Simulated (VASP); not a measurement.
Wanted: the native input for a VASP 6.6.1 run.

* Task: single point
* Functional: PBEsol
* Potentials or basis: VASP PAW PBE potentials, release 64 (Sn_d)
* Cutoff: 520 eV
* k mesh: 24 × 24 × 24
* Occupations: gaussian, width 0.15 eV
* Spin: no spin polarisation
* Dipole correction: no
* Further INCAR settings: ALGO = Fast; EDIFF = 1e-06; NBANDS = 21

The structure of Sn lies in POSCAR:

```
Sn
1.0
   -3.1345947826      3.1345947826      1.3676227748
    3.1345947826     -3.1345947826      1.3676227748
    3.1345947826      3.1345947826     -1.3676227748
Sn
2
Direct
    0.7500000000      0.2500000000      0.5000000000
    0.0000000000      0.0000000000      0.0000000000
```

This cell differs from its parent crystal: ratio of the length along z to the lengths across it x 0.8, volume and fractional coordinates fixed.

The input as run:

INCAR

```
SYSTEM = Sn
PREC = Accurate
ENCUT = 520
EDIFF = 1E-6
ISMEAR = 0
SIGMA = 0.15
LREAL = .FALSE.
LASPH = .TRUE.
NELM = 80
ALGO = Fast
ISIF = 2
LWAVE = .FALSE.
LCHARG = .TRUE.
GGA = PS
LELF = .TRUE.
LVHAR = .TRUE.
NBANDS = 21
```

KPOINTS

```
regular mesh
0
G
  24 24 24
  0 0 0
```

Potentials or basis: VASP PAW PBE potentials, release 64 (Sn_d).

Launch:

```sh
$ cat potpaw_PBE.64/Sn_d/POTCAR > POTCAR
$ mpirun -np 1 vasp_std > vasp.out
```

It gave:

```yaml
Pressure: 4.8 GPa
Band_gap_on_the_k_mesh: zero (bands 14 and 15 overlap by 2.96 eV)
```

Caveat: the stress differs along the axes, from -3 to 21 GPa; the PAW data sets were made with another functional, which shifts forces and pressure a little; spin-orbit coupling is left out, which moves the levels of the heavy elements.

Wall time 16 min on 1 thread of AMD EPYC 9R45 96-Core Processor (Zen 5), on a shared host, peak memory 0.92 GiB.
